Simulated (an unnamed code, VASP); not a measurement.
# Li3Ta in VASP and in the unnamed code

```xyz
8
Lattice="5.3691 0.0000 0.0000 -2.6846 4.6498 0.0000 0.0000 0.0000 4.3095" Properties=species:S:1:pos:R:3 pbc="T T T"
Li    2.6846    3.0968    1.0774
Li   -1.3396    3.8733    3.2321
Li    1.3450    0.7765    1.0774
Li    0.0000    1.5530    3.2321
Li    4.0241    0.7765    1.0774
Li    1.3396    3.8733    3.2321
Ta    0.0000    3.0999    1.0774
Ta    2.6846    1.5499    3.2321
```

Alike in both runs: task relaxation of cell and atoms; functional PBE; k mesh 6 × 6 × 4; occupations gaussian, width 0.1 eV; no spin polarisation.

|  | VASP | unnamed code |
| --- | --- | --- |
| version | VASP 6.6.1 | unnamed code |
| potentials or method | VASP PAW PBE potentials, release 64 (Li_sv, Ta_pv) | scalar-relativistic, plane waves, PAW |
| plane-wave cutoff (eV) | 600 | 420 |
| valence electrons in the cell | 40 | 44 |

VASP gave:

- gap on the k mesh at the Fermi level, each at its own relaxed structure (eV): none
- relaxed volume (Å³/atom): 15.83
- relaxed length of the cell vector where the two differ most in proportion (Å): 5.694

Task: Which values does the unnamed code return?

Result: gap on the k mesh at the Fermi level, each at its own relaxed structure (eV): none; relaxed volume (Å³/atom): 15.88; relaxed length of the cell vector where the two differ most in proportion (Å): 5.712.

A gap of «none» marks a metal or a gap that the smearing closes. VASP's potentials hold 40 valence electrons a cell and the unnamed code's 44, so a difference there can come from the potentials and not from the codes.

The k mesh is coarse, so the values compare programs but aren't converged. Spin-orbit coupling is off throughout. Noted on VASP's run: the cutoff is under 1.25 times that of the potentials, so the pressure is a little rough; the volume moved by over 15 %.

How long it took:

|  | VASP | unnamed code |
| --- | --- | --- |
| wall time | not given | 23 s |
| run on | 1 core | 1 thread |
| processor | virtual AMD Turin | Arm Neoverse V1 |
| launch command | `mpirun -np 1 vasp_std > vasp.out` | `dft run input.yaml --threads 1 --pin off --max-ram 2560MiB --backend cpu --events-out ev --progress --plain --runs-dir out` |

Each run was timed once on a shared host, so it is rough. The unnamed code's time covers its whole relaxation, of 5 steps. The unnamed code was a development build.
